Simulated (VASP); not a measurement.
Here is a VASP 6.6.1 calculation.

The input INCAR:

```
PREC = Accurate
ENCUT = 600
EDIFF = 1E-6
ISMEAR = -1
SIGMA = 0.02
LREAL = F
LASPH = T
NELM = 200
ALGO = Normal
ISIF = 2
LWAVE = F
LCHARG = T
GGA = PE
LELF = T
LVHAR = T
NBANDS = 24
GGA_COMPAT = F
LMAXMIX = 6
```

Contents of KPOINTS:

```
Automatic mesh
0
Gamma
  4 4 4
  0.5 0.5 0.5
```

The input POSCAR:

```
La2AsN
1.0
    4.1169718879      0.0000000000      0.0000000000
    0.0000000000      4.1169718879      0.0000000000
    0.0000000000      0.0000000000      5.8394291682
N La As
1 2 1
Direct
    0.0000000000      0.0000000000      0.0000000000
    0.0000000000      0.0000000000      0.5000000000
    0.5000000000      0.5000000000      0.0000000000
    0.5000000000      0.5000000000      0.5000000000
```

Potentials or basis: VASP PAW PBE potentials, release 64 (N, La, As).

The run is started by

```console
$ cat potpaw_PBE.64/N/POTCAR potpaw_PBE.64/La/POTCAR potpaw_PBE.64/As/POTCAR > POTCAR
$ mpirun -np 1 vasp_std > vasp.out
```

Problem. Estimate the band gap on the k mesh.

Solution. 0.69 eV (least direct gap 0.84 eV).

Problem. What does it give for the pressure?

Solution. -0.3 GPa.

Stress tensor (GPa, compression positive):
```
-0.55  0.00  0.00
 0.00 -0.55  0.00
 0.00  0.00  0.17
```

Caveat: semilocal functionals underestimate gaps, and a narrow one can read as zero; spin-orbit coupling is left out, which moves the levels of the heavy elements; a shifted mesh leaves out Γ, where band edges can lie. A k mesh can miss the band edges.

The PBE single point behind this (4 atoms in its input) took 36 s of wall time on one MPI rank of Intel Xeon 8481C. The host was shared with other jobs.
